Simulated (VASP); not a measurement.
Wanted: the native input for a VASP 6.6.1 run.

* Task: single point
* Functional: PBE
* Potentials or basis: VASP PAW PBE potentials, release 64 (Al, N)
* Cutoff: 520 eV
* k mesh: 9 × 7 × 1
* Occupations: gaussian, width 0.1 eV
* Spin: no spin polarisation
* Dipole correction: yes
* Further INCAR settings: ALGO = Normal; EDIFF = 1e-06; NBANDS = 16; NELMDL = -8

The structure of Al4N lies in POSCAR:

```
Al4N
1.0
    2.8567582918      0.0000000000      0.0000000000
    0.0000000000      4.0400663207      0.0000000000
    0.0000000000      0.0000000000     19.7432786975
Al N
4 1
Direct
    0.5000000000      0.5000000000      0.2026005944
    0.0000000000      0.0000000000      0.2749482105
    0.5000000000      0.5000000000      0.3495466415
    0.0000000000      0.0000000000      0.4175232910
    0.5000000000      0.0000000000      0.4649282424
```

These files were run (other wordings do the same):

INCAR

```
PREC = Accurate ; ENCUT = 520
EDIFF = 1E-6 ; ISMEAR = 0
SIGMA = 0.1 ; LREAL = F
LASPH = T ; NELM = 120
ALGO = Normal ; ISIF = 2
LWAVE = F ; LCHARG = F
LDIPOL = T ; IDIPOL = 3
DIPOL = 0.5 0.5 0.342 ; GGA = PE
NBANDS = 16 ; GGA_COMPAT = F
NELMDL = -8
```

KPOINTS

```
regular mesh
0
Gamma
  9 7 1
```

Potentials or basis: VASP PAW PBE potentials, release 64 (Al, N).

Run with:

```console
$ cat potpaw_PBE.64/Al/POTCAR potpaw_PBE.64/N/POTCAR > POTCAR
$ mpirun -np 1 vasp_std > vasp.out
```

Results of the run:

```json
{
  "Largest force": "0.278 eV/Å",
  "Band gap on the k mesh": "zero (an odd number of electrons rules out a gap without spin polarisation)"
}
```

Run time: 2.2 min on 1 thread of Intel Xeon 8481C (shared host), peak memory 0.35 GiB.
